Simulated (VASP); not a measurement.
Crystal: Sr2B2C.

```
Sr B C
1.0
     4.67026    0.00000    0.00000
    -2.33513    4.04456    0.00000
     0.00000    0.00000    5.35577
Sr B C
2 2 1
Direct
  0.33333 0.66667 0.72984
  0.66667 0.33333 0.27016
  0.00000 0.00000 0.62179
  0.00000 0.00000 0.37821
  0.00000 0.00000 0.00000
```

The cell was built from a structure type or drawn by symmetry, and may not be a known phase.

* Program: VASP 6.6.1
* Task: relaxation of cell and atoms
* Functional: PBE
* Potentials or basis: VASP PAW PBE potentials, release 64 (Sr_sv, B, C)
* Cutoff: 600 eV
* k mesh: 6 × 6 × 4
* Occupations: gaussian, width 0.1 eV
* Spin: no spin polarisation

At the start: pressure -1.4 GPa; volume 20.23 Å³/atom.

**Question.** How do energy, volume and symmetry change on relaxing?

**Answer.** Over 30 steps the energy falls by 962.8 meV/atom and the volume is 18.46 Å³/atom (-8.7 %); space group P-3m1 (No. 164, to 0.1 Å) before and after.

The path:
| step | energy change (eV) | largest force (eV/Å) | pressure (GPa) | volume (Å³) |
| --- | --- | --- | --- | --- |
| 1 | 0.0000 | 12.9061 | -1.42 | 101.17 |
| 2 | -1.3934 | 5.4119 | 4.62 | 98.55 |
| 3 | -2.2379 | 0.7412 | -10.31 | 99.89 |
| 4 | -1.0515 | 19.2312 | 28.63 | 81.64 |
| 5 | -3.4938 | 0.7943 | -8.01 | 95.29 |
| 6 | -4.0193 | 1.7695 | -4.57 | 92.50 |
| 7 | -4.2286 | 4.0632 | 1.80 | 89.09 |
| 8 | -4.2344 | 3.4439 | 0.14 | 89.83 |
| 9 | -4.4142 | 5.2857 | 2.26 | 89.50 |
| 10 | -4.6862 | 0.6242 | 0.27 | 89.66 |
| 11 | -4.6865 | 0.6209 | 0.30 | 89.66 |
| 12 | -4.7414 | 0.5304 | 1.79 | 89.97 |
| 13 | -4.7462 | 0.4774 | 2.47 | 90.09 |
| 14 | -4.7767 | 0.3502 | 1.57 | 91.61 |
| 15 | -4.7933 | 0.1456 | 0.15 | 94.11 |
| 16 | -4.7935 | 0.1671 | 0.30 | 93.84 |
| 17 | -4.8027 | 0.1636 | -0.56 | 93.99 |
| 18 | -4.8029 | 0.1631 | -0.68 | 94.01 |
| 19 | -4.8060 | 0.1532 | -0.46 | 93.53 |
| 20 | -4.8072 | 0.3171 | -0.23 | 93.02 |
| 21 | -4.8092 | 0.2294 | -0.09 | 92.69 |
| 22 | -4.8114 | 0.0916 | 0.35 | 91.71 |
| 23 | -4.8114 | 0.0947 | 0.31 | 91.79 |
| 24 | -4.8119 | 0.0847 | 0.24 | 91.87 |
| 25 | -4.8129 | 0.0614 | 0.03 | 92.09 |
| 26 | -4.8127 | 0.1338 | -0.42 | 92.55 |
| 27 | -4.8132 | 0.0944 | -0.18 | 92.30 |
| 28 | -4.8136 | 0.0299 | -0.13 | 92.32 |
| 29 | -4.8138 | 0.0596 | -0.06 | 92.34 |
| 30 | -4.8138 | 0.0217 | -0.02 | 92.32 |

Final structure:
```yaml
crystal:
  lattice:
    - [4.87484, 0.00000, 0.00000]
    - [-2.43742, 4.22174, 0.00000]
    - [0.00000, 0.00000, 4.48570]
  atoms:
    - { symbol: Sr, position: [0.33333, 0.66667, 0.77295] }
    - { symbol: Sr, position: [0.66667, 0.33333, 0.22705] }
    - { symbol: B, position: [0.00000, 0.00000, 0.67584] }
    - { symbol: B, position: [0.00000, 0.00000, 0.32416] }
    - { symbol: C, position: [0.00000, 0.00000, 0.00000] }
```

Caveat: a cell axis changed by over 15 % at a fixed basis, so the end point is rough.

Run time: the PBE cell relaxation behind this (5 atoms in its input) took 12 min of wall time on one MPI rank of AMD EPYC 9R45 (Zen 5). Command: `mpirun -np 1 vasp_std > vasp.out`. The host was shared, so the time is rough.
